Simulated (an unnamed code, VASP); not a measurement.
## Mg: VASP beside the unnamed code

File POSCAR:

```
Mg
1.0
   -1.7755100000      1.7924270000      1.7537570000
    1.8070460000     -1.7599370000      1.7528040000
    1.7735500000      1.7579770000     -1.7212670000
Mg
1
Direct
   -0.0233700000     -0.0297020000      0.0100650000
```

File INCAR.step1:

```
SYSTEM = Mg
PREC = Accurate
ENCUT = 520
ISMEAR = -5
SIGMA = 0.05
LREAL = .FALSE.
LASPH = .TRUE.
NELM = 100
NBANDS = 7
GGA = PE
ALGO = Normal
EDIFF = 1E-4
LWAVE = .TRUE.
LCHARG = .FALSE.
```

INCAR.step2

```
SYSTEM = Mg
PREC = Accurate
ENCUT = 520
EDIFF = 1E-6
ISMEAR = -5
SIGMA = 0.05
LREAL = .FALSE.
LASPH = .TRUE.
NELM = 100
ALGO = Normal
ISIF = 2
LWAVE = .FALSE.
LCHARG = .FALSE.
METAGGA = R2SCAN
LMIXTAU = .TRUE.
IVDW = 12
VDW_S6 = 1.0
VDW_S8 = 0.78981345
VDW_A1 = 0.49484001
VDW_A2 = 5.73083694
NBANDS = 7
ISTART = 1
```

The input KPOINTS:

```
regular mesh
0
G
  8 8 8
  0 0 0
```

Contents of input.yaml:

```yaml
crystal:
  lattice:
    - [-1.77551, 1.792427, 1.753757]
    - [1.807046, -1.759937, 1.752804]
    - [1.77355, 1.757977, -1.721267]
  atoms:
    - { symbol: Mg, position: [-0.02337, -0.029702, 0.010065] }
hamiltonian:
  xc: r2scan
  pseudopotentials: { kind: paw, source: jth }
  dispersion: d3bj
kpoints:
  mp_grid: { grid: [8, 8, 8] }
scf:
  occupations: { method: tetrahedron }
  n_extra_bands: 6
output:
  forces: true
  stress: true
  eigenvalues: true
  dos: { projected: false, de: 0.05, nscf_kmesh: { grid: [12, 12, 12] } }
```

Alike in both runs: functional r2SCAN; dispersion D3(BJ); k mesh 8 × 8 × 8; occupations tetrahedron; no spin polarisation.

```csv
,VASP,unnamed code
version,VASP 6.6.1,unnamed code
potentials or method,"VASP PAW PBE potentials, release 64 (Mg)",JTH PAW
plane-wave cutoff (eV),520,900
valence electrons in the cell,2,10
task,single point,density of states
```

```tsv
	VASP	unnamed code	unnamed code less VASP
gap on the k mesh at the Fermi level (eV)	none	none	-
pressure (GPa)	-1.3	-0.9	+0.46
traceless stress, the component that is largest in VASP (GPa)	-0.85	-0.51	+0.347
```

VASP's potentials were made for PBE, not for r2SCAN. A gap of «none» marks a metal or a gap that the smearing closes. VASP's potentials hold 2 valence electrons a cell and the unnamed code's 10, so a difference there can come from the potentials and not from the codes.

Run times:

|  | VASP | unnamed code |
| --- | --- | --- |
| wall time | not given | 19 s |
| run on | 1 core | 1 thread |
| processor | Intel Xeon Platinum 8259CL (Skylake/Cascade Lake) | Intel Xeon Platinum 8581C (Emerald Rapids) |
| launch command | `mpirun -np 1 vasp_std > vasp.out` | `dft run input.yaml --threads 1 --pin off --max-ram 2560MiB --backend cpu --events-out ev --progress --plain --runs-dir out` |

Each run was timed once on a host shared with other jobs, which can slow it. A run may also have computed things that aren't shown. The unnamed code was a development build.
